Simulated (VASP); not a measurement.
# IrO2 (P4_2/mnm) in VASP: relaxation of cell and atoms with PBE

Aim: the relaxation of cell and atoms of IrO2 with PBE.

All numbers are computed with VASP 6.6.1; they aren't measurements. Logs are shortened: lines on timing, memory, paths and dates and some standing lists are left out, and cuts for length are marked.

### Step 1. The cell of the first run

The structure is tetragonal, space group P4_2/mnm (No. 136). The conventional cell has a = 4.499 Å, b = 4.499 Å, c = 3.146 Å, α = 90.00°, β = 90.00°, γ = 90.00°. Ir (site symmetry mmm) has 6 O at 1.98 Å within 2.6 Å. O (site symmetry m2m) has 3 Ir at 1.98 Å and 1 O at 2.41 Å within 2.6 Å.

### Step 2. Relaxation of cell and atoms, PBE

Contents of INCAR:

```
SYSTEM = IrO2
ALGO = Normal
EDIFF = 1E-7
EDIFFG = -0.005
ENCUT = 600
GGA = PE
GGA_COMPAT = .FALSE.
IBRION = 2
ISIF = 3
ISMEAR = 0
LASPH = .TRUE.
LCHARG = .FALSE.
LREAL = .FALSE.
LWAVE = .FALSE.
NELM = 120
NELMIN = 4
NSW = 100
PREC = Accurate
SIGMA = 0.1
```

Contents of KPOINTS:

```
k-points
0
G
  8 8 12
  0 0 0
```

Contents of POSCAR:

```
IrO2
1.0
    4.4990000000      0.0000000000      0.0000000000
    0.0000000000      4.4990000000      0.0000000000
    0.0000000000      0.0000000000      3.1460000000
Ir O
2 4
Direct
    0.0000000000      0.0000000000      0.0000000000
    0.5000000000      0.5000000000      0.5000000000
    0.3110000000      0.3110000000      0.0000000000
    0.1890000000      0.8110000000      0.5000000000
    0.6890000000      0.6890000000      0.0000000000
    0.8110000000      0.1890000000      0.5000000000
```

Potentials or basis: VASP PAW PBE potentials, release 64 (Ir, O).

The run is started by

```console
$ cat potpaw_PBE.64/Ir/POTCAR potpaw_PBE.64/O/POTCAR > POTCAR
$ mpirun -np 1 vasp_std > vasp.out
```

OUTCAR:

```text
SYSTEM = IrO2
   EDIFF = 1E-7
   EDIFFG = -0.005
   ENCUT = 600
   GGA = PE
   IBRION = 2
   ISIF = 3
   ISMEAR = 0
   LASPH = .TRUE.
   LREAL = .FALSE.
   NELM = 120
   NELMIN = 4
   NSW = 100
   PREC = Accurate

 ion  position               nearest neighbor table
   1  0.000  0.000  0.000-   3 1.98   5 1.98   4 1.98   6 1.98   4 1.98   6 1.98
   2  0.500  0.500  0.500-   4 1.98   6 1.98   5 1.98   3 1.98   3 1.98   5 1.98
   3  0.311  0.311  0.000-   1 1.98   2 1.98   2 1.98
   4  0.189  0.811  0.500-   2 1.98   1 1.98   1 1.98
   5  0.689  0.689  0.000-   1 1.98   2 1.98   2 1.98
   6  0.811  0.189  0.500-   2 1.98   1 1.98   1 1.98

  LATTYP: Found a simple tetragonal cell.
 ALAT       =     4.4990000000
 C/A-ratio  =     0.6992665037

  Lattice vectors:

 A1 = (   4.4990000000,   0.0000000000,   0.0000000000)
 A2 = (   0.0000000000,   4.4990000000,   0.0000000000)
 A3 = (   0.0000000000,   0.0000000000,   3.1460000000)

Analysis of symmetry for initial positions (statically):
=====================================================================
 Subroutine PRICEL returns:
 Original cell was already a primitive cell.

 Routine SETGRP: Setting up the symmetry group for a
 simple tetragonal supercell.

 Subroutine GETGRP returns: Found 16 space group operations
 (whereof  8 operations were pure point group operations)
 out of a pool of 16 trial point group operations.

The static configuration has the point symmetry D_2h.
 The point group associated with its full space group is D_4h.

Analysis of symmetry for dynamics (positions and initial velocities):
=====================================================================
 Subroutine PRICEL returns:
 Original cell was already a primitive cell.

 Routine SETGRP: Setting up the symmetry group for a
 simple tetragonal supercell.

 Subroutine GETGRP returns: Found 16 space group operations
 (whereof  8 operations were pure point group operations)
 out of a pool of 16 trial point group operations.

The dynamic configuration has the point symmetry D_2h.
 The point group associated with its full space group is D_4h.

 Subroutine INISYM returns: Found 16 space group operations
 (whereof  8 operations are pure point group operations),
 and found     1 'primitive' translations

----------------------------------------------------------------------------------------

                                     Primitive cell

  volume of cell :      63.6782

  direct lattice vectors                    reciprocal lattice vectors
     4.499000000  0.000000000  0.000000000     0.222271616  0.000000000  0.000000000
     0.000000000  4.499000000  0.000000000     0.000000000  0.222271616  0.000000000
     0.000000000  0.000000000  3.146000000     0.000000000  0.000000000  0.317863954

  length of vectors
     4.499000000  4.499000000  3.146000000     0.222271616  0.222271616  0.317863954

  position of ions in fractional coordinates (direct lattice)
     0.000000000  0.000000000  0.000000000
     0.500000000  0.500000000  0.500000000
     0.311000000  0.311000000  0.000000000
     0.189000000  0.811000000  0.500000000
     0.689000000  0.689000000  0.000000000
     0.811000000  0.189000000  0.500000000

  ion indices of the primitive-cell ions
   primitive index   ion index
                 1           1
                 2           2
                 3           3
                 4           4
                 5           5
                 6           6

----------------------------------------------------------------------------------------

 KPOINTS: k-points

Automatic generation of k-mesh.
 Grid dimensions read from file:
 generate k-points for:    8    8   12

 Generating k-lattice:

  Cartesian coordinates                     Fractional coordinates (reciprocal lattice)
     0.027783952  0.000000000  0.000000000     0.125000000  0.000000000  0.000000000
     0.000000000  0.027783952  0.000000000     0.000000000  0.125000000  0.000000000
     0.000000000  0.000000000  0.026488663     0.000000000  0.000000000  0.083333333

  Length of vectors
     0.027783952  0.027783952  0.026488663

  Shift w.r.t. Gamma in fractional coordinates (k-lattice)
     0.000000000  0.000000000  0.000000000

 Subroutine IBZKPT returns following result:
 ===========================================

 Found    105 irreducible k-points:

 Following reciprocal coordinates:
            Coordinates               Weight
  0.000000  0.000000  0.000000      1.000000
  0.125000  0.000000  0.000000      4.000000
  0.250000  0.000000  0.000000      4.000000
  0.375000  0.000000  0.000000      4.000000
  0.500000  0.000000  0.000000      2.000000
  0.125000  0.125000  0.000000      4.000000
[... 16 lines left out ...]
  0.375000  0.125000  0.083333     16.000000
  0.500000  0.125000  0.083333      8.000000
 [... further k-points ...]
   k-points           NKPTS =    105   k-points in BZ     NKDIM =    105   number of bands    NBANDS=     25
   number of dos      NEDOS =    301   number of ions     NIONS =      6
   total plane-waves  NPLWV =  36288
   dimension x,y,z NGX =    36 NGY =   36 NGZ =   28
   dimension x,y,z NGXF=    72 NGYF=   72 NGZF=   56
   ions per type =               2   4
   NGX,Y,Z   is equivalent  to a cutoff of  13.30, 13.30, 14.80 a.u.
   NGXF,Y,Z  is equivalent  to a cutoff of  26.61, 26.61, 29.59 a.u.
 SYSTEM =  IrO2
   PREC   = accura    normal or accurate (medium, high low for compatibility)
   ISTART =      0    job   : 0-new  1-cont  2-samecut
   ICHARG =      2    charge: 1-file 2-atom 10-const
   ISPIN  =      1    spin polarized calculation?
   LNONCOLLINEAR =      F non collinear calculations
   LSORBIT =      F    spin-orbit coupling
   LASPH  =      T    aspherical Exc in radial PAW
   ENCUT  =  600.0 eV  44.10 Ry    6.64 a.u.   8.99  8.99  6.28*2*pi/ulx,y,z
   NELM   =    120;   NELMIN=  4; NELMDL= -5     # of ELM steps
   EDIFF  = 0.1E-06   stopping-criterion for ELM
   LREAL  =      F    real-space projection
   EDIFFG = -.5E-02   stopping-criterion for IOM
   NSW    =    100    number of steps for IOM
   IBRION =      2    ionic relax: 0-MD 1-quasi-New 2-CG
   NFREE  =      1    steps in history (QN), initial steepest desc. (CG)
   ISIF   =      3    stress and relaxation
   ISYM   =      2    0-nonsym 1-usesym 2-fastsym
   POTIM  = 0.5000    time-step for ionic-motion
   TEBEG  =    0.0;   TEEND  =   0.0 temperature during run
   PSTRESS=    0.0 pullay stress
   NELECT =      42.0000    total number of electrons
   NUPDOWN=      -1.0000    fix difference up-down
   EMIN   =  10.00;   EMAX   =-10.00  energy-range for DOS
   EFERMI =   0.00;   METHOD = LEGACY
   ISMEAR =     0;   SIGMA  =   0.10  broadening in eV -4-tet -1-fermi 0-gaus
   EFERMI_NEDOS =   21; number of points for ismear=-14 and -15
   IALGO  =     38    algorithm
   IMIX   =      4    mixing-type and parameters
     AMIX     =   0.40;   BMIX     =  1.00
     AMIX_MAG =   1.60;   BMIX_MAG =  1.00
  volume/ion in A,a.u.               =      10.61        71.62
  Fermi-wavevector in a.u.,A,eV,Ry     =   1.425042  2.692939 27.629963  2.030745
  Thomas-Fermi vector in A             =   2.545469
   LORBIT       =      0    0 simple, 1 ext, 2 COOP (PROOUT), +10 PAW based schemes
   GGA     = PE    functional components
   LHFCALC =     F    Hartree Fock is set to
   AEXX    =    0.0000 exact exchange contribution
   IVDW    =     0    specifies the selected vdW correction
   LEPSILON=     F    determine dielectric tensor
   LRPA    =     F    only Hartree local field effects (RPA)
 conjugate gradient relaxation of ions
 non-spin polarized calculation
 Gauss-broadening in eV      SIGMA  =   0.10
  energy-cutoff  :      600.00
  volume of cell :       63.68
 maximum number of plane-waves:      2152
 NGX is ok and might be reduce to    36

--------------------------------------- Ionic step        1  -------------------------------------------

 number of electron      41.9999996 magnetization

 Free energy of the ion-electron system (eV)
  ---------------------------------------------------
  ext. energy  EPLUGINS =         0.00000000
  ---------------------------------------------------
  free energy    TOTEN  =       -42.19097190 eV

  energy without entropy =      -42.17830001  energy(sigma->0) =      -42.18463595

------------------------ aborting loop because EDIFF is reached ----------------------------------------

  FORCE on cell =-STRESS in cart. coord.  units (eV):
  Direction    XX          YY          ZZ          XY          YZ          ZX
  --------------------------------------------------------------------------------------
  -------------------------------------------------------------------------------------
  Total        2.8084085      2.8084085      6.5316744     -0.0000000      0.0000000      0.0000000
  in kB       70.6610623     70.6610623    164.3404252     -0.0000000      0.0000000      0.0000000
  external PRESSURE =     101.8875166 kB  Pullay stress =       0.0000000 kB
[... 101 lines left out ...]
  FREE ENERGIE OF THE ION-ELECTRON SYSTEM (eV)
  ---------------------------------------------------
  free  energy   TOTEN  =       -42.2774796828 eV

  energy  without entropy=      -42.2641960375  energy(sigma->0) =      -42.27083786

[... ionic steps 4 to 9 ...]

--------------------------------------- Ionic step       10  -------------------------------------------

 number of electron      42.0000002 magnetization

------------------------ aborting loop because EDIFF is reached ----------------------------------------
[... 75 lines left out ...]
--------------------------------------- Ionic step       12  -------------------------------------------

 number of electron      42.0000002 magnetization

 Free energy of the ion-electron system (eV)
  ---------------------------------------------------
  ext. energy  EPLUGINS =         0.00000000
  ---------------------------------------------------
  free energy    TOTEN  =       -42.27916686 eV

  energy without entropy =      -42.26591978  energy(sigma->0) =      -42.27254332

 E-fermi :   5.8124     XC(G=0): -11.8577

 val. band max:        5.8110927344   @ k =   0.3750   0.3750   0.1667
 cond. band min:       5.8144879407   @ k =   0.2500   0.0000   0.3333
 fundamental gap:      0.0033952064
 Fermi energy:         5.8124283976

 k-point     1 :       0.0000    0.0000    0.0000
  band No.  band energies     occupation
      1     -15.1445      2.00000
      2     -13.9844      2.00000
      3     -12.9866      2.00000
      4     -12.9866      2.00000
      5      -3.7447      2.00000
      6      -3.4932      2.00000
[... 661 lines left out ...]
     24       8.9154      0.00000
     25       9.3352      0.00000

 [... further k-points ...]

------------------------ aborting loop because EDIFF is reached ----------------------------------------

  FORCE on cell =-STRESS in cart. coord.  units (eV):
  Direction    XX          YY          ZZ          XY          YZ          ZX
  --------------------------------------------------------------------------------------
  -------------------------------------------------------------------------------------
  Total       -0.0002907     -0.0002907     -0.0029615      0.0000000      0.0000000      0.0000000
  in kB       -0.0070889     -0.0070889     -0.0722066      0.0000000      0.0000000      0.0000000
  external PRESSURE =      -0.0287948 kB  Pullay stress =       0.0000000 kB
[... 21 lines left out ...]
  FREE ENERGIE OF THE ION-ELECTRON SYSTEM (eV)
  ---------------------------------------------------
  free  energy   TOTEN  =       -42.2791668646 eV

  energy  without entropy=      -42.2659197825  energy(sigma->0) =      -42.27254332

 reached required accuracy - stopping structural energy minimisation
```

Wall time 20 min (1 thread of Oxide Virtual Turin-like, shared host); peak memory 0.29 GiB.

What came out:

* Free energy: -42.2792 eV
* Relaxed volume: 10.95 Å³/atom
* Relaxed cell: a = 4.539 Å, b = 4.539 Å, c = 3.189 Å, α = 90.00°, β = 90.00°, γ = 90.00°
* Space group after relaxing (to 0.1 Å): P4_2/mnm (No. 136)
* Energy gained by relaxing: 14.7 meV/atom
* Ionic steps: 12
* Pressure after relaxing: 0.0 GPa
* Band gap on the k mesh: zero (bands 21 and 22 overlap by 1.28 eV)

The path:
| step | energy change (eV) | largest force (eV/Å) | pressure (GPa) | volume (Å³) |
| --- | --- | --- | --- | --- |
| 1 | 0.0000 | 0.6667 | 10.19 | 63.68 |
| 2 | 0.2315 | 0.6981 | -15.98 | 70.08 |
| 3 | -0.0865 | 0.0753 | -0.39 | 65.75 |
| 4 | -0.0866 | 0.0898 | -0.12 | 65.69 |
| 5 | -0.0866 | 0.0996 | 0.07 | 65.65 |
| 6 | -0.0879 | 0.0214 | 0.27 | 65.62 |
| 7 | -0.0881 | 0.0095 | 0.35 | 65.61 |
| 8 | -0.0880 | 0.0050 | -0.45 | 65.82 |
| 9 | -0.0882 | 0.0072 | -0.03 | 65.71 |
| 10 | -0.0882 | 0.0073 | -0.04 | 65.72 |
| 11 | -0.0882 | 0.0090 | 0.04 | 65.71 |
| 12 | -0.0882 | 0.0011 | 0.00 | 65.71 |

Final structure:
```
CELL_PARAMETERS angstrom
4.53941 0.00000 0.00000
0.00000 4.53941 0.00000
0.00000 0.00000 3.18892
ATOMIC_POSITIONS crystal
Ir 0.00000 0.00000 0.00000
Ir 0.50000 0.50000 0.50000
O 0.30850 0.30850 0.00000
O 0.19150 0.80850 0.50000
O 0.69150 0.69150 0.00000
O 0.80850 0.19150 0.50000
```

Caveat: spin-orbit coupling is left out, which moves the levels of the heavy elements. PBE usually gives volumes a little too large and moduli too small.
